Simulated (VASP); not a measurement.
# GeSb4Se (F-43m) in VASP: further runs

Runs on GeSb4Se. Level: PBE. Tasks: single point.

All numbers are computed with VASP 6.6.1; they aren't measurements. Logs are shortened: lines on timing, memory, paths and dates and some standing lists are left out, and cuts for length are marked.

## Step 1: The cell of the first run

Symmetry: F-43m, No. 216, cubic system. Conventional cell: a = 8.508 Å, b = 8.508 Å, c = 8.508 Å, α = 90.00°, β = 90.00°, γ = 90.00°. Within 4.6 Å of Ge (site symmetry -43m) lie 12 Sb at 3.53 Å and 4 Se at 3.68 Å. Sb (site symmetry 3m) has 6 Sb at 2.97 to 3.04 Å and 3 Se at 3.52 Å and 3 Ge at 3.53 Å within 3.9 Å. Se (site symmetry -43m) has 12 Sb at 3.52 Å and 4 Ge at 3.68 Å within 4.6 Å.

The cell was generated, and may not be a known phase.

## Step 2: Single point, PBE

Input file INCAR:

```
SYSTEM = GeSb4Se
PREC = Accurate
ENCUT = 520
EDIFF = 1E-7
ISMEAR = 0
SIGMA = 0.1
LREAL = .False.
LASPH = .True.
NELM = 80
ALGO = Normal
ISIF = 2
LWAVE = .False.
LCHARG = .False.
GGA = PE
NBANDS = 29
```

Input file KPOINTS:

```
regular mesh
0
Gamma
  4 4 4
  0 0 0
```

Input file POSCAR:

```
GeSb4Se
1.0
    0.0000000000      4.2541856000      4.2541856000
    4.2541856000      0.0000000000      4.2541856000
    4.2541856000      4.2541856000      0.0000000000
Ge Sb Se
1 4 1
Direct
    0.0000000000      0.0000000000      0.0000000000
    0.8706408700      0.3764530400      0.3764530400
    0.3764530400      0.3764530400      0.3764530400
    0.3764530400      0.3764530400      0.8706408700
    0.3764530400      0.8706408700      0.3764530400
    0.7500000000      0.7500000000      0.7500000000
```

Potentials or basis: VASP PAW PBE potentials, release 64 (Ge_d, Sb, Se).

Run with:

```console
> cat potpaw_PBE.64/Ge_d/POTCAR potpaw_PBE.64/Sb/POTCAR potpaw_PBE.64/Se/POTCAR > POTCAR
> mpirun -np 1 vasp_std > vasp.out
```

OUTCAR:

```text
SYSTEM = GeSb4Se
   PREC = Accurate
   ENCUT = 520
   EDIFF = 1E-7
   ISMEAR = 0
   LREAL = .False.
   LASPH = .True.
   NELM = 80
   ISIF = 2
   GGA = PE

 ion  position               nearest neighbor table
   1  0.000  0.000  0.000-
   2  0.871  0.376  0.376-   3 2.97   4 2.97   5 2.97   3 3.04   4 3.04   5 3.04
   3  0.376  0.376  0.376-   2 2.97   4 2.97   5 2.97   4 3.04   5 3.04   2 3.04
   4  0.376  0.376  0.871-   2 2.97   3 2.97   5 2.97   3 3.04   5 3.04   2 3.04
   5  0.376  0.871  0.376-   2 2.97   3 2.97   4 2.97   4 3.04   3 3.04   2 3.04
   6  0.750  0.750  0.750-

  LATTYP: Found a face centered cubic cell.
 ALAT       =     8.5083712000

  Lattice vectors:

 A1 = (   0.0000000000,   4.2541856000,   4.2541856000)
 A2 = (   4.2541856000,   0.0000000000,   4.2541856000)
 A3 = (   4.2541856000,   4.2541856000,   0.0000000000)

Analysis of symmetry for initial positions (statically):
=====================================================================
 Subroutine PRICEL returns:
 Original cell was already a primitive cell.

 Routine SETGRP: Setting up the symmetry group for a
 face centered cubic supercell.

 Subroutine GETGRP returns: Found 24 space group operations
 (whereof 24 operations were pure point group operations)
 out of a pool of 48 trial point group operations.

The static configuration has the point symmetry T_d .

Analysis of symmetry for dynamics (positions and initial velocities):
=====================================================================
 Subroutine PRICEL returns:
 Original cell was already a primitive cell.

 Routine SETGRP: Setting up the symmetry group for a
 face centered cubic supercell.

 Subroutine GETGRP returns: Found 24 space group operations
 (whereof 24 operations were pure point group operations)
 out of a pool of 48 trial point group operations.

The dynamic configuration has the point symmetry T_d .

 Subroutine INISYM returns: Found 24 space group operations
 (whereof 24 operations are pure point group operations),
 and found     1 'primitive' translations

----------------------------------------------------------------------------------------

                                     Primitive cell

  volume of cell :     153.9853

  direct lattice vectors                    reciprocal lattice vectors
     0.000000000  4.254185600  4.254185600    -0.117531308  0.117531308  0.117531308
     4.254185600  0.000000000  4.254185600     0.117531308 -0.117531308  0.117531308
     4.254185600  4.254185600  0.000000000     0.117531308  0.117531308 -0.117531308

  length of vectors
     6.016326972  6.016326972  6.016326972     0.203570198  0.203570198  0.203570198

  position of ions in fractional coordinates (direct lattice)
     0.000000000  0.000000000  0.000000000
     0.870640870  0.376453040  0.376453040
     0.376453040  0.376453040  0.376453040
     0.376453040  0.376453040  0.870640870
     0.376453040  0.870640870  0.376453040
     0.750000000  0.750000000  0.750000000

  ion indices of the primitive-cell ions
   primitive index   ion index
                 1           1
                 2           2
                 3           3
                 4           4
                 5           5
                 6           6

----------------------------------------------------------------------------------------

 KPOINTS: regular mesh

Automatic generation of k-mesh.
 Grid dimensions read from file:
 generate k-points for:    4    4    4

 Generating k-lattice:

  Cartesian coordinates                     Fractional coordinates (reciprocal lattice)
    -0.029382827  0.029382827  0.029382827     0.250000000  0.000000000  0.000000000
     0.029382827 -0.029382827  0.029382827     0.000000000  0.250000000  0.000000000
     0.029382827  0.029382827 -0.029382827     0.000000000  0.000000000  0.250000000

  Length of vectors
     0.050892549  0.050892549  0.050892549

  Shift w.r.t. Gamma in fractional coordinates (k-lattice)
     0.000000000  0.000000000  0.000000000

 Subroutine IBZKPT returns following result:
 ===========================================

 Found      8 irreducible k-points:

 Following reciprocal coordinates:
            Coordinates               Weight
  0.000000  0.000000  0.000000      1.000000
  0.250000  0.000000  0.000000      8.000000
  0.500000  0.000000  0.000000      4.000000
  0.250000  0.250000  0.000000      6.000000
  0.500000  0.250000  0.000000     24.000000
 -0.250000  0.250000  0.000000     12.000000
  0.500000  0.500000  0.000000      3.000000
 -0.250000  0.500000  0.250000      6.000000
   k-points           NKPTS =      8   k-points in BZ     NKDIM =      8   number of bands    NBANDS=     29
   number of dos      NEDOS =    301   number of ions     NIONS =      6
   total plane-waves  NPLWV = 110592
   dimension x,y,z NGX =    48 NGY =   48 NGZ =   48
   dimension x,y,z NGXF=    96 NGYF=   96 NGZF=   96
   ions per type =               1   4   1
   NGX,Y,Z   is equivalent  to a cutoff of  13.26, 13.26, 13.26 a.u.
   NGXF,Y,Z  is equivalent  to a cutoff of  26.53, 26.53, 26.53 a.u.
 SYSTEM =  GeSb4Se
   PREC   = accura    normal or accurate (medium, high low for compatibility)
   ISTART =      0    job   : 0-new  1-cont  2-samecut
   ICHARG =      2    charge: 1-file 2-atom 10-const
   ISPIN  =      1    spin polarized calculation?
   LNONCOLLINEAR =      F non collinear calculations
   LSORBIT =      F    spin-orbit coupling
   LASPH  =      T    aspherical Exc in radial PAW
   ENCUT  =  520.0 eV  38.22 Ry    6.18 a.u.  11.19 11.19 11.19*2*pi/ulx,y,z
   NELM   =     80;   NELMIN=  2; NELMDL= -5     # of ELM steps
   EDIFF  = 0.1E-06   stopping-criterion for ELM
   LREAL  =      F    real-space projection
   EDIFFG = 0.1E-05   stopping-criterion for IOM
   NSW    =      0    number of steps for IOM
   IBRION =     -1    ionic relax: 0-MD 1-quasi-New 2-CG
   NFREE  =      0    steps in history (QN), initial steepest desc. (CG)
   ISIF   =      2    stress and relaxation
   ISYM   =      2    0-nonsym 1-usesym 2-fastsym
   POTIM  = 0.5000    time-step for ionic-motion
   TEBEG  =    0.0;   TEEND  =   0.0 temperature during run
   PSTRESS=    0.0 pullay stress
   NELECT =      40.0000    total number of electrons
   NUPDOWN=      -1.0000    fix difference up-down
   EMIN   =  10.00;   EMAX   =-10.00  energy-range for DOS
   EFERMI =   0.00;   METHOD = LEGACY
   ISMEAR =     0;   SIGMA  =   0.10  broadening in eV -4-tet -1-fermi 0-gaus
   EFERMI_NEDOS =   21; number of points for ismear=-14 and -15
   IALGO  =     38    algorithm
   IMIX   =      4    mixing-type and parameters
     AMIX     =   0.40;   BMIX     =  1.00
     AMIX_MAG =   1.60;   BMIX_MAG =  1.00
  volume/ion in A,a.u.               =      25.66       173.19
  Fermi-wavevector in a.u.,A,eV,Ry     =   1.044564  1.973940 14.845507  1.091114
  Thomas-Fermi vector in A             =   2.179322
   LORBIT       =      0    0 simple, 1 ext, 2 COOP (PROOUT), +10 PAW based schemes
   GGA     = PE    functional components
   LHFCALC =     F    Hartree Fock is set to
   AEXX    =    0.0000 exact exchange contribution
   IVDW    =     0    specifies the selected vdW correction
   LEPSILON=     F    determine dielectric tensor
   LRPA    =     F    only Hartree local field effects (RPA)
 non-spin polarized calculation
 Gauss-broadening in eV      SIGMA  =   0.10
  energy-cutoff  :      520.00
  volume of cell :      153.99
 maximum number of plane-waves:      4184
 NGX is ok and might be reduce to    48

 number of electron      40.0000008 magnetization

 Free energy of the ion-electron system (eV)
  ---------------------------------------------------
  ext. energy  EPLUGINS =         0.00000000
  ---------------------------------------------------
  free energy    TOTEN  =       -21.44397036 eV

  energy without entropy =      -21.42567683  energy(sigma->0) =      -21.43482359

 E-fermi :   7.3578     XC(G=0): -10.1367

 val. band max:        7.3383501214   @ k =   0.2500   0.0000   0.0000
 cond. band min:       7.4073972291   @ k =   0.5000   0.0000   0.0000
 fundamental gap:      0.0690471077
 Fermi energy:         7.3577682799

 k-point     1 :       0.0000    0.0000    0.0000
  band No.  band energies     occupation
      1     -18.1746      2.00000
      2     -18.1746      2.00000
      3     -18.1742      2.00000
      4     -18.1742      2.00000
      5     -18.1742      2.00000
      6      -6.3409      2.00000
[... 21 lines left out ...]
     28      13.7032      0.00000
     29      13.7032      0.00000

 k-point     2 :       0.2500    0.0000    0.0000
  band No.  band energies     occupation
      1     -18.1746      2.00000
      2     -18.1746      2.00000
      3     -18.1742      2.00000
      4     -18.1742      2.00000
      5     -18.1742      2.00000
      6      -6.0304      2.00000
[... 21 lines left out ...]
     28      13.0737      0.00000
     29      13.0740      0.00000

 k-point     3 :       0.5000    0.0000    0.0000
  band No.  band energies     occupation
      1     -18.1746      2.00000
      2     -18.1746      2.00000
      3     -18.1742      2.00000
      4     -18.1742      2.00000
      5     -18.1742      2.00000
      6      -5.4308      2.00000
[... 21 lines left out ...]
     28      12.2799      0.00000
     29      12.4363      0.00000

 k-point     4 :       0.2500    0.2500    0.0000
  band No.  band energies     occupation
      1     -18.1746      2.00000
      2     -18.1746      2.00000
      3     -18.1742      2.00000
      4     -18.1742      2.00000
      5     -18.1742      2.00000
      6      -5.9283      2.00000
[... 21 lines left out ...]
     28      12.7679      0.00000
     29      12.7679      0.00000

 k-point     5 :       0.5000    0.2500    0.0000
  band No.  band energies     occupation
      1     -18.1746      2.00000
      2     -18.1746      2.00000
      3     -18.1742      2.00000
      4     -18.1741      2.00000
      5     -18.1741      2.00000
      6      -5.3624      2.00000
[... 21 lines left out ...]
     28      10.9170      0.00000
     29      12.3465      0.00000

 k-point     6 :      -0.2500    0.2500    0.0000
  band No.  band energies     occupation
      1     -18.1746      2.00000
      2     -18.1746      2.00000
      3     -18.1742      2.00000
      4     -18.1742      2.00000
      5     -18.1742      2.00000
      6      -5.5719      2.00000
[... 21 lines left out ...]
     28      11.1467      0.00000
     29      12.4402      0.00000

 k-point     7 :       0.5000    0.5000    0.0000
  band No.  band energies     occupation
      1     -18.1747      2.00000
      2     -18.1746      2.00000
      3     -18.1742      2.00000
      4     -18.1741      2.00000
      5     -18.1741      2.00000
      6      -5.1973      2.00000
[... 21 lines left out ...]
     28      12.4119      0.00000
     29      12.4119      0.00000

 k-point     8 :      -0.2500    0.5000    0.2500
  band No.  band energies     occupation
      1     -18.1746      2.00000
      2     -18.1746      2.00000
      3     -18.1742      2.00000
      4     -18.1742      2.00000
      5     -18.1741      2.00000
      6      -5.1375      2.00000
[... 21 lines left out ...]
     28      10.3121      0.00000
     29      10.3285      0.00000

------------------------ aborting loop because EDIFF is reached ----------------------------------------

  FORCE on cell =-STRESS in cart. coord.  units (eV):
  Direction    XX          YY          ZZ          XY          YZ          ZX
  --------------------------------------------------------------------------------------
  -------------------------------------------------------------------------------------
  Total        4.2997122      4.2997122      4.2997122      0.0000000     -0.0000000      0.0000000
  in kB       44.7373928     44.7373928     44.7373928      0.0000000     -0.0000000      0.0000000
  external PRESSURE =      44.7373928 kB  Pullay stress =       0.0000000 kB

 VOLUME and BASIS-vectors are now :
 -----------------------------------------------------------------------------
  energy-cutoff  :      520.00
  volume of cell :      153.99
      direct lattice vectors                 reciprocal lattice vectors
     0.000000000  4.254185600  4.254185600    -0.117531308  0.117531308  0.117531308
     4.254185600  0.000000000  4.254185600     0.117531308 -0.117531308  0.117531308
     4.254185600  4.254185600  0.000000000     0.117531308  0.117531308 -0.117531308

 POSITION                                       TOTAL-FORCE (eV/Angst)
 -----------------------------------------------------------------------------------
      0.00000      0.00000      0.00000        -0.000000     -0.000000     -0.000000
      3.20300      5.30537      5.30537        -0.094110      0.094110      0.094110
      3.20300      3.20300      3.20300        -0.094110     -0.094110     -0.094110
      5.30537      5.30537      3.20300         0.094110      0.094110     -0.094110
      5.30537      3.20300      5.30537         0.094110     -0.094110      0.094110
      6.38128      6.38128      6.38128         0.000000     -0.000000     -0.000000
 -----------------------------------------------------------------------------------
    total drift:                                0.000012      0.000012      0.000012

  FREE ENERGIE OF THE ION-ELECTRON SYSTEM (eV)
  ---------------------------------------------------
  free  energy   TOTEN  =       -21.4439703554 eV

  energy  without entropy=      -21.4256768335  energy(sigma->0) =      -21.43482359
```

Run time: 35 s. Hardware: 1 thread of Intel Xeon 6975P-C (Granite Rapids), shared host; peak memory 0.33 GiB.

What came out:

```
Free energy            : -21.4440 eV
Pressure               : 4.5 GPa
Largest force          : 0.163 eV/Å
Band gap on the k mesh : zero (bands 20 and 21 overlap by 0.61 eV)
```

Forces on the atoms (eV/Å):
```
Ge   0.000  0.000  0.000
Sb  -0.094  0.094  0.094
Sb  -0.094 -0.094 -0.094
Sb   0.094  0.094 -0.094
Sb   0.094 -0.094  0.094
Se   0.000  0.000  0.000
```

Caveat: the cell stands under pressure; spin-orbit coupling is left out, which moves the levels of the heavy elements.

[end of part 1 of 2]

The gap in the log of VASP goes by the Fermi energy; the results here count the filled bands.